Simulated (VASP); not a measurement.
# As2Se (P-4m2) in VASP: notebook

The runs below take As2Se through single point, relaxation of cell and atoms, with PBE.

All numbers are computed with VASP 6.6.1; they aren't measurements. Logs are shortened: lines on timing, memory, paths and dates and some standing lists are left out, and cuts for length are marked.

## (1) The cell of the first run

Symmetry: P-4m2, No. 115, tetragonal system. Conventional cell: a = 3.642 Å, b = 3.642 Å, c = 5.200 Å, α = 90.00°, β = 90.00°, γ = 90.00°. As (site symmetry 2mm) has 4 Se at 2.72 to 3.67 Å and 8 As at 2.83 to 3.64 Å within 3.7 Å. Se (site symmetry -4m2) has 8 As at 2.72 to 3.67 Å and 4 Se at 3.64 Å within 3.7 Å.

The cell was generated, and may not be a known phase.

## (2) Single point, PBE

The input, INCAR:

```
PREC = Accurate
ENCUT = 520
EDIFF = 1E-6
ISMEAR = 0
SIGMA = 0.1
LREAL = F
LASPH = T
NELM = 80
ALGO = Normal
ISIF = 2
LWAVE = F
LCHARG = F
GGA = PE
NBANDS = 15
```

The input, KPOINTS:

```
Automatic mesh
0
Gamma
  4 4 4
```

The input, POSCAR:

```
As2Se
1.0
    3.6418299178      0.0000000000      0.0000000000
    0.0000000000      3.6418299178      0.0000000000
    0.0000000000      0.0000000000      5.1995093557
As Se
2 1
Direct
    0.5000000000      0.0000000000      0.8873565135
    0.0000000000      0.5000000000      0.1126434865
    0.0000000000      0.0000000000      0.5000000000
```

Potentials or basis: VASP PAW PBE potentials, release 64 (As, Se).

On the command line:

```sh
cat potpaw_PBE.64/As/POTCAR potpaw_PBE.64/Se/POTCAR > POTCAR
mpirun -np 1 vasp_std > vasp.out
```

OUTCAR:

```text
PREC = Accurate
   ENCUT = 520
   EDIFF = 1E-6
   ISMEAR = 0
   LREAL = F
   LASPH = T
   NELM = 80
   ISIF = 2
   GGA = PE

 ion  position               nearest neighbor table
   1  0.500  0.000  0.887-   3 2.72   3 2.72   2 2.83   2 2.83   2 2.83   2 2.83
   2  0.000  0.500  0.113-   3 2.72   3 2.72   1 2.83   1 2.83   1 2.83   1 2.83
   3  0.000  0.000  0.500-   1 2.72   2 2.72   2 2.72   1 2.72

  LATTYP: Found a simple tetragonal cell.
 ALAT       =     3.6418299178
 C/A-ratio  =     1.4277188867

  Lattice vectors:

 A1 = (   3.6418299178,   0.0000000000,   0.0000000000)
 A2 = (   0.0000000000,   3.6418299178,   0.0000000000)
 A3 = (   0.0000000000,   0.0000000000,   5.1995093557)

Analysis of symmetry for initial positions (statically):
=====================================================================
 Subroutine PRICEL returns:
 Original cell was already a primitive cell.

 Routine SETGRP: Setting up the symmetry group for a
 simple tetragonal supercell.

 Subroutine GETGRP returns: Found  8 space group operations
 (whereof  8 operations were pure point group operations)
 out of a pool of 16 trial point group operations.

The static configuration has the point symmetry D_2d.

Analysis of symmetry for dynamics (positions and initial velocities):
=====================================================================
 Subroutine PRICEL returns:
 Original cell was already a primitive cell.

 Routine SETGRP: Setting up the symmetry group for a
 simple tetragonal supercell.

 Subroutine GETGRP returns: Found  8 space group operations
 (whereof  8 operations were pure point group operations)
 out of a pool of 16 trial point group operations.

The dynamic configuration has the point symmetry D_2d.

 Subroutine INISYM returns: Found  8 space group operations
 (whereof  8 operations are pure point group operations),
 and found     1 'primitive' translations

----------------------------------------------------------------------------------------

                                     Primitive cell

  volume of cell :      68.9607

  direct lattice vectors                    reciprocal lattice vectors
     3.641829918  0.000000000  0.000000000     0.274587233  0.000000000  0.000000000
     0.000000000  3.641829918  0.000000000     0.000000000  0.274587233  0.000000000
     0.000000000  0.000000000  5.199509356     0.000000000  0.000000000  0.192325839

  length of vectors
     3.641829918  3.641829918  5.199509356     0.274587233  0.274587233  0.192325839

  position of ions in fractional coordinates (direct lattice)
     0.500000000  0.000000000  0.887356514
     0.000000000  0.500000000  0.112643486
     0.000000000  0.000000000  0.500000000

  ion indices of the primitive-cell ions
   primitive index   ion index
                 1           1
                 2           2
                 3           3

----------------------------------------------------------------------------------------

 KPOINTS: Automatic mesh

Automatic generation of k-mesh.
 Grid dimensions read from file:
 generate k-points for:    4    4    4

 Generating k-lattice:

  Cartesian coordinates                     Fractional coordinates (reciprocal lattice)
     0.068646808  0.000000000  0.000000000     0.250000000  0.000000000  0.000000000
     0.000000000  0.068646808  0.000000000     0.000000000  0.250000000  0.000000000
     0.000000000  0.000000000  0.048081460     0.000000000  0.000000000  0.250000000

  Length of vectors
     0.068646808  0.068646808  0.048081460

  Shift w.r.t. Gamma in fractional coordinates (k-lattice)
     0.000000000  0.000000000  0.000000000

 Subroutine IBZKPT returns following result:
 ===========================================

 Found     18 irreducible k-points:

 Following reciprocal coordinates:
            Coordinates               Weight
  0.000000  0.000000  0.000000      1.000000
  0.250000  0.000000  0.000000      4.000000
  0.500000  0.000000  0.000000      2.000000
  0.250000  0.250000  0.000000      4.000000
  0.500000  0.250000  0.000000      4.000000
  0.500000  0.500000  0.000000      1.000000
[... 10 lines left out ...]
  0.500000  0.250000  0.500000      4.000000
  0.500000  0.500000  0.500000      1.000000
   k-points           NKPTS =     18   k-points in BZ     NKDIM =     18   number of bands    NBANDS=     15
   number of dos      NEDOS =    301   number of ions     NIONS =      3
   total plane-waves  NPLWV =  31360
   dimension x,y,z NGX =    28 NGY =   28 NGZ =   40
   dimension x,y,z NGXF=    56 NGYF=   56 NGZF=   80
   ions per type =               2   1
   NGX,Y,Z   is equivalent  to a cutoff of  12.78, 12.78, 12.79 a.u.
   NGXF,Y,Z  is equivalent  to a cutoff of  25.56, 25.56, 25.58 a.u.
 SYSTEM =  unknown system
   PREC   = accura    normal or accurate (medium, high low for compatibility)
   ISTART =      0    job   : 0-new  1-cont  2-samecut
   ICHARG =      2    charge: 1-file 2-atom 10-const
   ISPIN  =      1    spin polarized calculation?
   LNONCOLLINEAR =      F non collinear calculations
   LSORBIT =      F    spin-orbit coupling
   LASPH  =      T    aspherical Exc in radial PAW
   ENCUT  =  520.0 eV  38.22 Ry    6.18 a.u.   6.77  6.77  9.67*2*pi/ulx,y,z
   NELM   =     80;   NELMIN=  2; NELMDL= -5     # of ELM steps
   EDIFF  = 0.1E-05   stopping-criterion for ELM
   LREAL  =      F    real-space projection
   EDIFFG = 0.1E-04   stopping-criterion for IOM
   NSW    =      0    number of steps for IOM
   IBRION =     -1    ionic relax: 0-MD 1-quasi-New 2-CG
   NFREE  =      0    steps in history (QN), initial steepest desc. (CG)
   ISIF   =      2    stress and relaxation
   ISYM   =      2    0-nonsym 1-usesym 2-fastsym
   POTIM  = 0.5000    time-step for ionic-motion
   TEBEG  =    0.0;   TEEND  =   0.0 temperature during run
   PSTRESS=    0.0 pullay stress
   NELECT =      16.0000    total number of electrons
   NUPDOWN=      -1.0000    fix difference up-down
   EMIN   =  10.00;   EMAX   =-10.00  energy-range for DOS
   EFERMI =   0.00;   METHOD = LEGACY
   ISMEAR =     0;   SIGMA  =   0.10  broadening in eV -4-tet -1-fermi 0-gaus
   EFERMI_NEDOS =   21; number of points for ismear=-14 and -15
   IALGO  =     38    algorithm
   IMIX   =      4    mixing-type and parameters
     AMIX     =   0.40;   BMIX     =  1.00
     AMIX_MAG =   1.60;   BMIX_MAG =  1.00
  volume/ion in A,a.u.               =      22.99       155.12
  Fermi-wavevector in a.u.,A,eV,Ry     =   1.005961  1.900990 13.768505  1.011957
  Thomas-Fermi vector in A             =   2.138673
   LORBIT       =      0    0 simple, 1 ext, 2 COOP (PROOUT), +10 PAW based schemes
   GGA     = PE    functional components
   LHFCALC =     F    Hartree Fock is set to
   AEXX    =    0.0000 exact exchange contribution
   IVDW    =     0    specifies the selected vdW correction
   LEPSILON=     F    determine dielectric tensor
   LRPA    =     F    only Hartree local field effects (RPA)
 non-spin polarized calculation
 Gauss-broadening in eV      SIGMA  =   0.10
  energy-cutoff  :      520.00
  volume of cell :       68.96
 maximum number of plane-waves:      1875
 NGX is ok and might be reduce to    28

 number of electron      15.9999998 magnetization

 Free energy of the ion-electron system (eV)
  ---------------------------------------------------
  ext. energy  EPLUGINS =         0.00000000
  ---------------------------------------------------
  free energy    TOTEN  =       -11.90824416 eV

  energy without entropy =      -11.89601361  energy(sigma->0) =      -11.90212889

 E-fermi :   4.6290     XC(G=0):  -9.7228

 val. band max:        4.5918252651   @ k =   0.2500   0.2500   0.0000
 cond. band min:       4.6456031681   @ k =   0.5000   0.2500   0.2500
 fundamental gap:      0.0537779030
 Fermi energy:         4.6289913235

 k-point     1 :       0.0000    0.0000    0.0000
  band No.  band energies     occupation
      1     -10.4655      2.00000
      2      -6.8520      2.00000
      3      -4.7723      2.00000
      4       1.3762      2.00000
      5       1.3762      2.00000
      6       1.5681      2.00000
      7       4.8013      0.01484
      8       4.8983      0.00014
      9       4.8983      0.00014
     10       7.3159      0.00000
     11       7.5710      0.00000
     12       7.5710      0.00000
     13       8.2974      0.00000
     14      10.3228      0.00000
     15      11.8869      0.00000

 k-point     2 :       0.2500    0.0000    0.0000
  band No.  band energies     occupation
      1     -10.0005      2.00000
      2      -6.6514      2.00000
      3      -5.0327      2.00000
      4      -0.8203      2.00000
      5       1.7142      2.00000
      6       1.8589      2.00000
      7       3.3069      2.00000
      8       4.9515      0.00001
      9       5.0035      0.00000
     10       6.8484      0.00000
     11       7.0412      0.00000
     12       8.4828      0.00000
     13      10.1722      0.00000
     14      11.8191      0.00000
     15      12.9259      0.00000

 k-point     3 :       0.5000    0.0000    0.0000
  band No.  band energies     occupation
      1      -9.3037      2.00000
      2      -6.7790      2.00000
      3      -5.4062      2.00000
      4      -0.9953      2.00000
      5       0.3670      2.00000
      6       1.8328      2.00000
      7       2.5885      2.00000
      8       4.8447      0.00228
      9       5.8696      0.00000
     10       6.3864      0.00000
     11       7.2432      0.00000
     12       7.5508      0.00000
     13      11.5518      0.00000
     14      13.0037      0.00000
     15      13.0537      0.00000
[... 235 lines left out ...]
 k-point    17 :       0.5000    0.2500    0.5000
  band No.  band energies     occupation
      1      -8.6025      2.00000
      2      -6.2495      2.00000
      3      -6.2011      2.00000
      4      -0.9335      2.00000
      5      -0.5449      2.00000
      6       1.3212      2.00000
      7       1.6954      2.00000
      8       4.5248      1.85924
      9       5.6743      0.00000
     10       5.7768      0.00000
     11       6.8992      0.00000
     12       9.0222      0.00000
     13      11.3696      0.00000
     14      12.3514      0.00000
     15      13.1909      0.00000

 k-point    18 :       0.5000    0.5000    0.5000
  band No.  band energies     occupation
      1      -8.1740      2.00000
      2      -5.7523      2.00000
      3      -5.7523      2.00000
      4      -2.0810      2.00000
      5      -0.4567      2.00000
      6       0.0259      2.00000
      7       0.0259      2.00000
      8       4.8595      0.00111
      9       5.2343      0.00000
     10       6.9537      0.00000
     11       6.9537      0.00000
     12       7.4210      0.00000
     13      12.2204      0.00000
     14      12.2204      0.00000
     15      12.6063      0.00000

------------------------ aborting loop because EDIFF is reached ----------------------------------------

  FORCE on cell =-STRESS in cart. coord.  units (eV):
  Direction    XX          YY          ZZ          XY          YZ          ZX
  --------------------------------------------------------------------------------------
  -------------------------------------------------------------------------------------
  Total        0.0164380      0.0164380      0.0443292      0.0000000      0.0000000      0.0000000
  in kB        0.3819081      0.3819081      1.0299091      0.0000000      0.0000000      0.0000000
  external PRESSURE =       0.5979085 kB  Pullay stress =       0.0000000 kB

 VOLUME and BASIS-vectors are now :
 -----------------------------------------------------------------------------
  energy-cutoff  :      520.00
  volume of cell :       68.96
      direct lattice vectors                 reciprocal lattice vectors
     3.641829918  0.000000000  0.000000000     0.274587233  0.000000000  0.000000000
     0.000000000  3.641829918  0.000000000     0.000000000  0.274587233  0.000000000
     0.000000000  0.000000000  5.199509356     0.000000000  0.000000000  0.192325839

 POSITION                                       TOTAL-FORCE (eV/Angst)
 -----------------------------------------------------------------------------------
      1.82091      0.00000      4.61382        -0.000000      0.000000      0.005690
      0.00000      1.82091      0.58569        -0.000000      0.000000     -0.005690
      0.00000      0.00000      2.59975         0.000000      0.000000      0.000000
 -----------------------------------------------------------------------------------
    total drift:                                0.000000      0.000000     -0.000000

  FREE ENERGIE OF THE ION-ELECTRON SYSTEM (eV)
  ---------------------------------------------------
  free  energy   TOTEN  =       -11.9082441624 eV

  energy  without entropy=      -11.8960136144  energy(sigma->0) =      -11.90212889
```

Run time: 18 s. Hardware: 1 thread of AMD EPYC 7R13 (Zen 3), shared host; peak memory 0.15 GiB.

What came out:

- Free energy: -11.9082 eV
- Pressure: 0.1 GPa
- Largest force: 0.006 eV/Å
- Band gap on the k mesh: zero (bands 8 and 9 overlap by 1.46 eV)

Forces in eV/Å, atoms in the order of the input:
```
As   0.000  0.000  0.006
As   0.000  0.000 -0.006
Se   0.000  0.000  0.000
```

Caveat: the k points lie up to 0.43 Å⁻¹ apart, too coarse for converged energies and pressures of a metal.

(Part 1 of 2 ends here.)

The gap in the log of VASP goes by the Fermi energy; the results here count the filled bands.